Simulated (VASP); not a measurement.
Crystal: InGaN2.

```
Ga In N
1.0
     1.67714    0.96830    5.52353
    -1.67714    0.96830    5.52353
     0.00000   -1.93660    5.52353
Ga In N
1 1 2
Direct
  0.99897 0.99897 0.99897
  0.49947 0.49947 0.49947
  0.36841 0.36841 0.36841
  0.88315 0.88315 0.88315
```

Base run:

| Item | Value |
| --- | --- |
| Program | VASP 6.6.1 |
| Functional | PBE |
| Potentials or basis | VASP PAW PBE potentials, release 64 (Ga_d, In_d, N) |
| Cutoff | 600 eV |
| k mesh | 6 × 6 × 6 |
| Occupations | methfessel-paxton, width 0.05 eV |
| Spin | no spin polarisation |

Its results: band gap on the k mesh 0.21 eV; pressure 4.9 GPa; largest force 0.088 eV/Å.

Question: The run is repeated on the same cell with these changes: k mesh from 6 × 6 × 6 to 2 × 2 × 2; occupations from methfessel-paxton, width 0.05 eV to gaussian, width 0.01 eV. What comes out?

Answer: Band gap on the k mesh 0.07 eV; pressure 5.6 GPa; largest force 0.536 eV/Å.

Caveats: some runs use coarse meshes; semilocal functionals underestimate gaps, and a narrow one can read as zero; spin-orbit coupling is left out, which moves the levels of the heavy elements; the cell stands under pressure (at least some runs).

Of two timed runs behind this (PBE single point; inputs of 4 atoms), the shorter took 27 s of wall time and the longer 74 s, on one MPI rank of Intel Xeon 8481C. Launch command: `mpirun -np 1 vasp_std > vasp.out`. The hosts were shared with other jobs, which can slow a run.
